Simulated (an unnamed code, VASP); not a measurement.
# ZnSe in VASP and in the unnamed code

The input INCAR:

```
SYSTEM = ZnSe
ALGO = Normal
DIPOL = 0.5 0.5 0.365
EDIFF = 1E-6
ENCUT = 400
GGA = PE
GGA_COMPAT = .FALSE.
IDIPOL = 3
ISIF = 2
ISMEAR = 0
IVDW = 12
LASPH = .TRUE.
LCHARG = .TRUE.
LDIPOL = .TRUE.
LELF = .TRUE.
LREAL = .FALSE.
LVACPOTAV = .TRUE.
LVHAR = .TRUE.
LWAVE = .FALSE.
NBANDS = 26
NELM = 120
NELMDL = -8
PREC = Accurate
SIGMA = 0.05
```

KPOINTS

```
k-points
0
G
  9 9 1
  0 0 0
```

The input POSCAR:

```
ZnSe
1.0
    4.0653987219      0.0000000000      0.0000000000
   -2.0326993610      3.5207385697      0.0000000000
    0.0000000000      0.0000000000     18.0124953652
Zn Se
2 2
Direct
    0.3333333333      0.6666666667      0.2640526804
    0.0000000000      1.0000000000      0.4792503865
    0.6666666667      0.3333333333      0.2498265737
    0.3333333333      0.6666666667      0.4650242797
```

Input for the unnamed code:

```yaml
crystal:
  lattice:
    - [4.0653987219, 0.0, 0.0]
    - [-2.032699361, 3.5207385697, 0.0]
    - [0.0, 0.0, 18.0124953652]
  atoms:
    - { symbol: Zn, position: [0.3333333333, 0.6666666667, 0.2640526804] }
    - { symbol: Se, position: [0.6666666667, 0.3333333333, 0.2498265737] }
    - { symbol: Zn, position: [0.0, 1.0, 0.4792503865] }
    - { symbol: Se, position: [0.3333333333, 0.6666666667, 0.4650242797] }
basis:
  ecutwfc: 420
kpoints:
  mp_grid: { grid: [9, 9, 1] }
hamiltonian:
  xc: pbe
  pseudopotentials: { kind: paw, paw: { folder: soft_1 } }
  dispersion: d3bj
scf:
  occupations: { method: gaussian, width: 0.05 }
output:
  forces: true
  eigenvalues: true
efield:
  axis: 3
  dipole_correction: true
  ramp_width: 0.04
```

Alike in both runs: task single point; functional PBE; dispersion D3(BJ); k mesh 9 × 9 × 1; occupations gaussian, width 0.05 eV; no spin polarisation.

```csv
,VASP,unnamed code
version,VASP 6.6.1,unnamed code
potentials or method,"VASP PAW PBE potentials, release 64 (Zn, Se), cutoff 400 eV","scalar-relativistic, plane waves, PAW"
valence electrons in the cell,36,56
```

The unnamed code gave:

```
gap on the k mesh at the Fermi level (eV) : 1.07
least direct gap on the mesh (eV)         : 1.07
rms of the force components (eV/Å)        : 0.062
```

**Question.** Estimate VASP's values.

**Answer.** gap on the k mesh at the Fermi level (eV): 1.07; least direct gap on the mesh (eV): 1.07; rms of the force components (eV/Å): 0.064.

VASP's potentials hold 36 valence electrons a cell and the unnamed code's 56, so a difference there can come from the potentials and not from the codes.

Cost of the runs:

- unnamed code: 6.3 s of wall time on 1 thread of an Intel Xeon 6975P-C (Granite Rapids), started by `dft run input.yaml --threads 1 --pin off --max-ram 3072MiB --backend cpu --events-out ev --progress --plain --runs-dir out`.

Each run was timed once on a shared host, so it is rough. A time includes anything else that the run computed. The unnamed code was a development build.
